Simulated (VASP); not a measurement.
# CuI (F-43m) in VASP: relaxation of cell and atoms with PBE

Aim: the relaxation of cell and atoms of CuI with PBE.

Program: VASP 6.6.1. These are calculated values, not measurements. Logs are shortened: lines on timing, memory, paths and dates and some standing lists are left out, and cuts for length are marked.

### Step 1. The cell of the first run

It takes space group F-43m (No. 216, cubic). The conventional cell has a = 6.000 Å, b = 6.000 Å, c = 6.000 Å, α = 90.00°, β = 90.00°, γ = 90.00°. Cu (site symmetry -43m) has 4 I at 2.60 Å within 3.4 Å. I (site symmetry -43m) has 4 Cu at 2.60 Å within 3.4 Å.

### Step 2. Relaxation of cell and atoms, PBE

INCAR reads:

```
PREC = Accurate ; ENCUT = 600
EDIFF = 1E-7 ; ISMEAR = 0
SIGMA = 0.02 ; LREAL = F
LASPH = T ; NELM = 120
ALGO = Normal ; ISIF = 3
LWAVE = F ; LCHARG = F
GGA = PE ; IBRION = 2
NSW = 100 ; EDIFFG = -0.002
GGA_COMPAT = F ; NELMIN = 4
```

KPOINTS reads:

```
regular mesh
0
Gamma
  8 8 8
```

POSCAR reads:

```
CuI
1.0
    0.0000000000      3.0000000000      3.0000000000
    3.0000000000      0.0000000000      3.0000000000
    3.0000000000      3.0000000000      0.0000000000
Cu I
1 1
Direct
    0.0000000000      0.0000000000      0.0000000000
    0.2500000000      0.2500000000      0.2500000000
```

Potentials or basis: VASP PAW PBE potentials, release 64 (Cu, I).

Launch:

```console
$ cat potpaw_PBE.64/Cu/POTCAR potpaw_PBE.64/I/POTCAR > POTCAR
$ mpirun -np 1 vasp_std > vasp.out
```

OUTCAR:

```text
PREC = Accurate
   ENCUT = 600
   EDIFF = 1E-7
   ISMEAR = 0
   LREAL = F
   LASPH = T
   NELM = 120
   ISIF = 3
   GGA = PE
   IBRION = 2
   NSW = 100
   EDIFFG = -0.002
   NELMIN = 4

 ion  position               nearest neighbor table
   1  0.000  0.000  0.000-   2 2.60   2 2.60   2 2.60   2 2.60
   2  0.250  0.250  0.250-   1 2.60   1 2.60   1 2.60   1 2.60

  LATTYP: Found a face centered cubic cell.
 ALAT       =     6.0000000000

  Lattice vectors:

 A1 = (   0.0000000000,   3.0000000000,   3.0000000000)
 A2 = (   3.0000000000,   0.0000000000,   3.0000000000)
 A3 = (   3.0000000000,   3.0000000000,   0.0000000000)

Analysis of symmetry for initial positions (statically):
=====================================================================
 Subroutine PRICEL returns:
 Original cell was already a primitive cell.

 Routine SETGRP: Setting up the symmetry group for a
 face centered cubic supercell.

 Subroutine GETGRP returns: Found 24 space group operations
 (whereof 24 operations were pure point group operations)
 out of a pool of 48 trial point group operations.

The static configuration has the point symmetry T_d .

Analysis of symmetry for dynamics (positions and initial velocities):
=====================================================================
 Subroutine PRICEL returns:
 Original cell was already a primitive cell.

 Routine SETGRP: Setting up the symmetry group for a
 face centered cubic supercell.

 Subroutine GETGRP returns: Found 24 space group operations
 (whereof 24 operations were pure point group operations)
 out of a pool of 48 trial point group operations.

The dynamic configuration has the point symmetry T_d .

 Subroutine INISYM returns: Found 24 space group operations
 (whereof 24 operations are pure point group operations),
 and found     1 'primitive' translations

----------------------------------------------------------------------------------------

                                     Primitive cell

  volume of cell :      54.0000

  direct lattice vectors                    reciprocal lattice vectors
     0.000000000  3.000000000  3.000000000    -0.166666667  0.166666667  0.166666667
     3.000000000  0.000000000  3.000000000     0.166666667 -0.166666667  0.166666667
     3.000000000  3.000000000  0.000000000     0.166666667  0.166666667 -0.166666667

  length of vectors
     4.242640687  4.242640687  4.242640687     0.288675135  0.288675135  0.288675135

  position of ions in fractional coordinates (direct lattice)
     0.000000000  0.000000000  0.000000000
     0.250000000  0.250000000  0.250000000

  ion indices of the primitive-cell ions
   primitive index   ion index
                 1           1
                 2           2

----------------------------------------------------------------------------------------

 KPOINTS: regular mesh

Automatic generation of k-mesh.
 Grid dimensions read from file:
 generate k-points for:    8    8    8

 Generating k-lattice:

  Cartesian coordinates                     Fractional coordinates (reciprocal lattice)
    -0.020833333  0.020833333  0.020833333     0.125000000  0.000000000  0.000000000
     0.020833333 -0.020833333  0.020833333     0.000000000  0.125000000  0.000000000
     0.020833333  0.020833333 -0.020833333     0.000000000  0.000000000  0.125000000

  Length of vectors
     0.036084392  0.036084392  0.036084392

  Shift w.r.t. Gamma in fractional coordinates (k-lattice)
     0.000000000  0.000000000  0.000000000

 Subroutine IBZKPT returns following result:
 ===========================================

 Found     29 irreducible k-points:

 Following reciprocal coordinates:
            Coordinates               Weight
  0.000000  0.000000  0.000000      1.000000
  0.125000  0.000000  0.000000      8.000000
  0.250000  0.000000  0.000000      8.000000
  0.375000  0.000000  0.000000      8.000000
  0.500000  0.000000  0.000000      4.000000
  0.125000  0.125000  0.000000      6.000000
[... 16 lines left out ...]
  0.500000  0.250000  0.125000     48.000000
 -0.375000  0.250000  0.125000     24.000000
 [... further k-points ...]
   k-points           NKPTS =     29   k-points in BZ     NKDIM =     29   number of bands    NBANDS=     13
   number of dos      NEDOS =    301   number of ions     NIONS =      2
   total plane-waves  NPLWV =  46656
   dimension x,y,z NGX =    36 NGY =   36 NGZ =   36
   dimension x,y,z NGXF=    72 NGYF=   72 NGZF=   72
   ions per type =               1   1
   NGX,Y,Z   is equivalent  to a cutoff of  14.11, 14.11, 14.11 a.u.
   NGXF,Y,Z  is equivalent  to a cutoff of  28.21, 28.21, 28.21 a.u.
 SYSTEM =  unknown system
   PREC   = accura    normal or accurate (medium, high low for compatibility)
   ISTART =      0    job   : 0-new  1-cont  2-samecut
   ICHARG =      2    charge: 1-file 2-atom 10-const
   ISPIN  =      1    spin polarized calculation?
   LNONCOLLINEAR =      F non collinear calculations
   LSORBIT =      F    spin-orbit coupling
   LASPH  =      T    aspherical Exc in radial PAW
   ENCUT  =  600.0 eV  44.10 Ry    6.64 a.u.   8.47  8.47  8.47*2*pi/ulx,y,z
   NELM   =    120;   NELMIN=  4; NELMDL= -5     # of ELM steps
   EDIFF  = 0.1E-06   stopping-criterion for ELM
   LREAL  =      F    real-space projection
   EDIFFG = -.2E-02   stopping-criterion for IOM
   NSW    =    100    number of steps for IOM
   IBRION =      2    ionic relax: 0-MD 1-quasi-New 2-CG
   NFREE  =      1    steps in history (QN), initial steepest desc. (CG)
   ISIF   =      3    stress and relaxation
   ISYM   =      2    0-nonsym 1-usesym 2-fastsym
   POTIM  = 0.5000    time-step for ionic-motion
   TEBEG  =    0.0;   TEEND  =   0.0 temperature during run
   PSTRESS=    0.0 pullay stress
   NELECT =      18.0000    total number of electrons
   NUPDOWN=      -1.0000    fix difference up-down
   EMIN   =  10.00;   EMAX   =-10.00  energy-range for DOS
   EFERMI =   0.00;   METHOD = LEGACY
   ISMEAR =     0;   SIGMA  =   0.02  broadening in eV -4-tet -1-fermi 0-gaus
   EFERMI_NEDOS =   21; number of points for ismear=-14 and -15
   IALGO  =     38    algorithm
   IMIX   =      4    mixing-type and parameters
     AMIX     =   0.40;   BMIX     =  1.00
     AMIX_MAG =   1.60;   BMIX_MAG =  1.00
  volume/ion in A,a.u.               =      27.00       182.20
  Fermi-wavevector in a.u.,A,eV,Ry     =   1.135101  2.145029 17.530477  1.288454
  Thomas-Fermi vector in A             =   2.271805
   LORBIT       =      0    0 simple, 1 ext, 2 COOP (PROOUT), +10 PAW based schemes
   GGA     = PE    functional components
   LHFCALC =     F    Hartree Fock is set to
   AEXX    =    0.0000 exact exchange contribution
   IVDW    =     0    specifies the selected vdW correction
   LEPSILON=     F    determine dielectric tensor
   LRPA    =     F    only Hartree local field effects (RPA)
 conjugate gradient relaxation of ions
 non-spin polarized calculation
 Gauss-broadening in eV      SIGMA  =   0.02
  energy-cutoff  :      600.00
  volume of cell :       54.00
 maximum number of plane-waves:      1826
 NGX is ok and might be reduce to    36

--------------------------------------- Ionic step        1  -------------------------------------------

 number of electron      17.9999994 magnetization

 Free energy of the ion-electron system (eV)
  ---------------------------------------------------
  ext. energy  EPLUGINS =         0.00000000
  ---------------------------------------------------
  free energy    TOTEN  =        -5.55068311 eV

  energy without entropy =       -5.55068311  energy(sigma->0) =       -5.55068311

------------------------ aborting loop because EDIFF is reached ----------------------------------------

  FORCE on cell =-STRESS in cart. coord.  units (eV):
  Direction    XX          YY          ZZ          XY          YZ          ZX
  --------------------------------------------------------------------------------------
  -------------------------------------------------------------------------------------
  Total        0.5903861      0.5903861      0.5903861     -0.0000000     -0.0000000     -0.0000000
  in kB       17.5167269     17.5167269     17.5167269     -0.0000000     -0.0000000     -0.0000000
  external PRESSURE =      17.5167269 kB  Pullay stress =       0.0000000 kB

 VOLUME and BASIS-vectors are now :
 -----------------------------------------------------------------------------
  energy-cutoff  :      600.00
  volume of cell :       54.00
      direct lattice vectors                 reciprocal lattice vectors
     0.000000000  3.000000000  3.000000000    -0.166666667  0.166666667  0.166666667
     3.000000000  0.000000000  3.000000000     0.166666667 -0.166666667  0.166666667
     3.000000000  3.000000000  0.000000000     0.166666667  0.166666667 -0.166666667
[... 37 lines left out ...]
 POSITION                                       TOTAL-FORCE (eV/Angst)
 -----------------------------------------------------------------------------------
      0.00000      0.00000      0.00000         0.000000      0.000000      0.000000
      1.52136      1.52136      1.52136        -0.000000     -0.000000     -0.000000
 -----------------------------------------------------------------------------------
    total drift:                               -0.000000     -0.000000     -0.000000

  FREE ENERGIE OF THE ION-ELECTRON SYSTEM (eV)
  ---------------------------------------------------
  free  energy   TOTEN  =        -5.5624048313 eV

  energy  without entropy=       -5.5624048313  energy(sigma->0) =       -5.56240483

--------------------------------------- Ionic step        3  -------------------------------------------

 number of electron      18.0000009 magnetization

 Free energy of the ion-electron system (eV)
  ---------------------------------------------------
  ext. energy  EPLUGINS =         0.00000000
  ---------------------------------------------------
  free energy    TOTEN  =        -5.56242690 eV

  energy without entropy =       -5.56242690  energy(sigma->0) =       -5.56242690

 E-fermi :   4.4710     XC(G=0):  -8.8937

 val. band max:        4.3300307007   @ k =   0.0000   0.0000   0.0000
 cond. band min:       5.4491614215   @ k =   0.0000   0.0000   0.0000
 fundamental gap:      1.1191307207
 Fermi energy:         4.4709947821

 k-point     1 :       0.0000    0.0000    0.0000
  band No.  band energies     occupation
      1      -9.6314      2.00000
      2       0.7331      2.00000
      3       0.7331      2.00000
      4       0.7331      2.00000
      5       2.5170      2.00000
      6       2.5170      2.00000
      7       4.3300      2.00000
      8       4.3300      2.00000
      9       4.3300      2.00000
     10       5.4492      0.00000
     11       9.2116      0.00000
     12       9.2116      0.00000
     13       9.2116      0.00000

 k-point     2 :       0.1250    0.0000    0.0000
  band No.  band energies     occupation
      1      -9.5606      2.00000
      2       0.4379      2.00000
      3       0.7384      2.00000
      4       0.7384      2.00000
      5       2.5111      2.00000
      6       2.5111      2.00000
      7       3.7217      2.00000
      8       4.2172      2.00000
      9       4.2172      2.00000
     10       6.1382      0.00000
     11       9.1161      0.00000
[... 339 lines left out ...]
 k-point    24 :      -0.3750    0.2500    0.1250
  band No.  band energies     occupation
      1      -9.0028      2.00000
      2      -0.9380      2.00000
      3       0.1973      2.00000
      4       0.7035      2.00000
      5       2.4547      2.00000
      6       2.5283      2.00000
      7       2.6412      2.00000
      8       3.0569      2.00000
      9       3.3504      2.00000
     10       7.8013      0.00000
     11       9.0148      0.00000
     12      10.5232      0.00000
     13      11.7063      0.00000

 [... further k-points ...]

------------------------ aborting loop because EDIFF is reached ----------------------------------------

  FORCE on cell =-STRESS in cart. coord.  units (eV):
  Direction    XX          YY          ZZ          XY          YZ          ZX
  --------------------------------------------------------------------------------------
  -------------------------------------------------------------------------------------
  Total       -0.0000588     -0.0000588     -0.0000588      0.0000000      0.0000000      0.0000000
  in kB       -0.0016745     -0.0016745     -0.0016745      0.0000000      0.0000000      0.0000000
  external PRESSURE =      -0.0016745 kB  Pullay stress =       0.0000000 kB

 VOLUME and BASIS-vectors are now :
 -----------------------------------------------------------------------------
  energy-cutoff  :      600.00
  volume of cell :       56.24
      direct lattice vectors                 reciprocal lattice vectors
    -0.000000000  3.040951732  3.040951732    -0.164422209  0.164422209  0.164422209
     3.040951732 -0.000000000  3.040951732     0.164422209 -0.164422209  0.164422209
     3.040951732  3.040951732  0.000000000     0.164422209  0.164422209 -0.164422209

 POSITION                                       TOTAL-FORCE (eV/Angst)
 -----------------------------------------------------------------------------------
      0.00000      0.00000      0.00000        -0.000000     -0.000000      0.000000
      1.52048      1.52048      1.52048         0.000000      0.000000     -0.000000
 -----------------------------------------------------------------------------------
    total drift:                               -0.000000     -0.000000     -0.000000

  FREE ENERGIE OF THE ION-ELECTRON SYSTEM (eV)
  ---------------------------------------------------
  free  energy   TOTEN  =        -5.5624269031 eV

  energy  without entropy=       -5.5624269031  energy(sigma->0) =       -5.56242690

 reached required accuracy - stopping structural energy minimisation
```

Wall time 90 s (1 thread of Intel Xeon 8481C, shared host); peak memory 0.22 GiB.

Results:

```
Free energy                           : -5.5624 eV
Relaxed volume                        : 28.12 Å³/atom
Relaxed cell                          : a = 4.301 Å, b = 4.301 Å, c = 4.301 Å, α = 60.00°, β = 60.00°, γ = 60.00°
Space group after relaxing (to 0.1 Å) : F-43m (No. 216)
Energy gained by relaxing             : 5.9 meV/atom
Ionic steps                           : 3
Pressure after relaxing               : 0.0 GPa
Band gap on the k mesh                : 1.12 eV
```

The path:
```tsv
step	energy change (eV)	largest force (eV/Å)	pressure (GPa)	volume (Å³)
1	0.0000	0.0000	1.75	54.00
2	-0.0117	0.0000	-0.07	56.34
3	-0.0117	0.0000	0.00	56.24
```

Final structure:
```xyz
2
Lattice="0.0000 3.0410 3.0410 3.0410 0.0000 3.0410 3.0410 3.0410 0.0000" Properties=species:S:1:pos:R:3 pbc="T T T"
Cu    0.0000    0.0000    0.0000
I     1.5205    1.5205    1.5205
```

Caveat: spin-orbit coupling is left out, which moves the levels of the heavy elements.
